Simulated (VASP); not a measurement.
**PbF2: G0W0 quasiparticle levels with PBE**

Crystal: PbF2.

```
Pb F
1.0
     0.00000    2.96044    2.96044
     2.96044    0.00000    2.96044
     2.96044    2.96044    0.00000
Pb F
1 2
Direct
  0.00000 0.00000 0.00000
  0.25000 0.25000 0.25000
  0.75000 0.75000 0.75000
```

```json
{
  "Program": "VASP 6.6.1",
  "Task": "G0W0 quasiparticle levels",
  "Functional": "PBE",
  "Potentials or basis": "VASP PAW PBE potentials, release 64 (Pb_d_GW, F_GW)",
  "Cutoff": "500 eV",
  "k mesh": "4 × 4 × 4",
  "Occupations": "gaussian, width 0.01 eV",
  "Spin": "no spin polarisation",
  "Dipole correction": "no",
  "GW scheme": "G0W0",
  "GW iterations": "1",
  "Cutoff of the response function": "120",
  "Frequency points": "96",
  "Empty bands": "154",
  "Further INCAR settings": "ALGO = EVGW0; EDIFF = 1e-08; NBANDS = 169"
}
```

```
Quasiparticle gap                                   : 6.13 eV
Least direct quasiparticle gap                      : 6.45 eV
Band gap of the starting levels on the mesh         : 4.42 eV
Least direct gap of the starting levels on the mesh : 4.57 eV
```

Wall time 4.6 min on 1 thread of Intel(R) Xeon(R) 6975P-C (Granite Rapids) (shared host), peak memory 0.59 GiB.

Caveat: the k points lie up to 0.46 Å⁻¹ apart; bands, screening cutoff and mesh are small and nothing is extrapolated, so the quasiparticle values aren't converged; the structure was generated, so it needn't be the stable form of PbF2; spin-orbit coupling is left out, which moves the levels of the heavy elements.
